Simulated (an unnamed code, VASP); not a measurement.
# SnO2 in VASP and in the unnamed code

INCAR

```
SYSTEM = SnO2
ALGO     = Normal         ! electronic algorithm
EDIFF    = 1E-7           ! SCF threshold, eV
ENCUT    = 520            ! plane-wave cutoff, eV
GGA      = CA             ! functional
ISIF     = 2              ! what is computed and relaxed
ISMEAR   = 0              ! smearing method
LASPH    = .True.         ! aspherical terms in the spheres
LCHARG   = .False.        ! write CHGCAR
LREAL    = .False.        ! projectors in reciprocal space
LWAVE    = .False.        ! write WAVECAR
NBANDS   = 35             ! bands
NELM     = 100            ! most SCF steps
PREC     = Accurate       ! precision mode
SIGMA    = 0.02           ! smearing width, eV
```

The input KPOINTS:

```
k-points
0
Gamma
  8 8 8
  0 0 0
```

POSCAR

```
SnO2
1.0
   -2.8780515540      2.8780515540      3.7871014055
    2.8780515540     -2.8780515540      3.7871014055
    2.8780515540      2.8780515540     -3.7871014055
Sn O
2 4
Direct
    0.0000000000      0.0000000000      0.0000000000
    0.7500000000      0.2500000000      0.5000000000
    0.3750000000      0.2789959220      0.4039959220
    1.0289959220      0.6250000000      0.9039959220
    0.7210040780      0.1250000000      0.0960040780
    0.8750000000     -0.0289959220      0.5960040780
```

Input for the unnamed code:

```yaml
crystal:
  lattice:
    - [-2.878051554, 2.878051554, 3.7871014055]
    - [2.878051554, -2.878051554, 3.7871014055]
    - [2.878051554, 2.878051554, -3.7871014055]
  atoms:
    - { symbol: Sn, position: [0.0, 0.0, 0.0] }
    - { symbol: Sn, position: [0.75, 0.25, 0.5] }
    - { symbol: O, position: [0.375, 0.278995922, 0.403995922] }
    - { symbol: O, position: [1.028995922, 0.625, 0.903995922] }
    - { symbol: O, position: [0.721004078, 0.125, 0.096004078] }
    - { symbol: O, position: [0.875, -0.028995922, 0.596004078] }
basis:
  ecutwfc: 420
kpoints:
  mp_grid: { grid: [8, 8, 8] }
  band_path: { path: [VBM, CBM], npoints: 2 }
hamiltonian:
  xc: lda
scf:
  occupations: { method: gaussian, width: 0.02 }
output:
  forces: true
  stress: true
  eigenvalues: true
checkpoint:
  read: start.run
  write: ck
  compress: false
  write_wavefunctions: false
  write_every: 100000
```

Alike in both runs: task single point; functional LDA; k mesh 8 × 8 × 8; occupations gaussian, width 0.02 eV; no spin polarisation.

|  | VASP | unnamed code |
| --- | --- | --- |
| version | VASP 6.6.1 | unnamed code |
| potentials or method | VASP PAW LDA potentials, release 64 (Sn_d, O) | scalar-relativistic, plane waves, PAW |
| plane-wave cutoff (eV) | 520 | 420 |
| valence electrons in the cell | 52 | 52 |

|  | VASP | unnamed code | unnamed code less VASP |
| --- | --- | --- | --- |
| gap on the k mesh at the Fermi level (eV) | 2.26 | 2.27 | +0.010 |
| least direct gap on the mesh (eV) | 2.26 | 2.27 | +0.010 |
| pressure (GPa) | 0.5 | 0.0 | -0.50 |
| traceless stress, the component that is largest in VASP (GPa) | -0.23 | -0.07 | +0.163 |
| rms of the force components (eV/Å) | 0.033 | 0.000 | -0.0330 |

LDA's correlation is that of Perdew and Zunger in VASP and of Perdew and Wang (1992) in the unnamed code. Atom by atom the forces differ by 0.033 eV/Å (rms over components).

Time and hardware:

|  | VASP | unnamed code |
| --- | --- | --- |
| wall time | not given | 38 s |
| run on | 1 core | 1 thread |
| processor | Intel Xeon 8259CL | Arm Neoverse V1 |
| launch command | `mpirun -np 1 vasp_std > vasp.out` | `dft run input.yaml --threads 1 --pin off --max-ram 2560MiB --backend cpu --events-out ev --progress --plain --runs-dir out` |

Each time is that of a single run on a shared host, so it is rough. A time includes anything else that the run computed. The unnamed code was a development build.
